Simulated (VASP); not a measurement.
Input of a VASP 6.6.1 run:

Contents of POSCAR:

```
Te2Pt
1.0
    4.0381770491      0.0000000000      0.0000000000
   -2.0190885245      3.4971639095      0.0000000000
    0.0000000000      0.0000000000      5.3109615669
Pt Te
1 2
Direct
    0.0000000000      0.0000000000      0.0000000000
    0.3333333333      0.6666666667      0.2568463258
    0.6666666667      0.3333333333      0.7431536742
```

The input INCAR.step1:

```
SYSTEM = Te2Pt
ALGO = Normal ; EDIFF = 1E-5
ENCUT = 400 ; GGA = PE
GGA_COMPAT = .False. ; ISIF = 2
ISMEAR = -1 ; LASPH = .True.
LREAL = .False. ; LWAVE = .True.
NBANDS = 18 ; NELM = 120
PREC = Accurate ; SIGMA = 0.02
```

The input INCAR.step2:

```
SYSTEM = Te2Pt
ALGO = Normal ; EDIFF = 1E-6
ENCUT = 400 ; GGA = PE
GGA_COMPAT = .False. ; HFSCREEN = 0.2079
ISIF = 2 ; ISMEAR = -1
ISTART = 1 ; LASPH = .True.
LCHARG = .True. ; LELF = .True.
LHFCALC = .True. ; LREAL = .False.
LVHAR = .True. ; LWAVE = .False.
NBANDS = 18 ; NELM = 120
PREC = Accurate ; PRECFOCK = Normal
SIGMA = 0.02
```

The input KPOINTS:

```
k-points
0
Gamma
  6 6 4
  0 0 0
```

Potentials or basis: VASP PAW PBE potentials, release 64 (Pt, Te).

Command:

```bash
$ cat potpaw_PBE.64/Pt/POTCAR potpaw_PBE.64/Te/POTCAR > POTCAR
$ cp INCAR.step1 INCAR
$ mpirun -np 1 vasp_std > vasp.out
$ cp INCAR.step2 INCAR
$ mpirun -np 1 vasp_std > vasp.out
```

Q: Estimate the pressure.

A: -1.1 GPa.

Q: Estimate the largest force.

A: 0.234 eV/Å.

Q: Estimate the band gap on the k mesh.

A: Zero (bands 11 and 12 overlap by 1.35 eV).

Forces in eV/Å, atoms in the order of the input:
```
Pt   0.000  0.000  0.000
Te   0.000  0.000 -0.234
Te   0.000  0.000  0.234
```

Caveat: the PAW data sets were made with another functional, which shifts forces and pressure a little; spin-orbit coupling is left out, which moves the levels of the heavy elements.

Timing: the HSE06 single point behind this (3 atoms in its input) took 98 min (wall time) on one MPI rank of Intel Xeon Platinum 8259CL (Skylake/Cascade Lake). The host was shared with other jobs, which can slow a run.
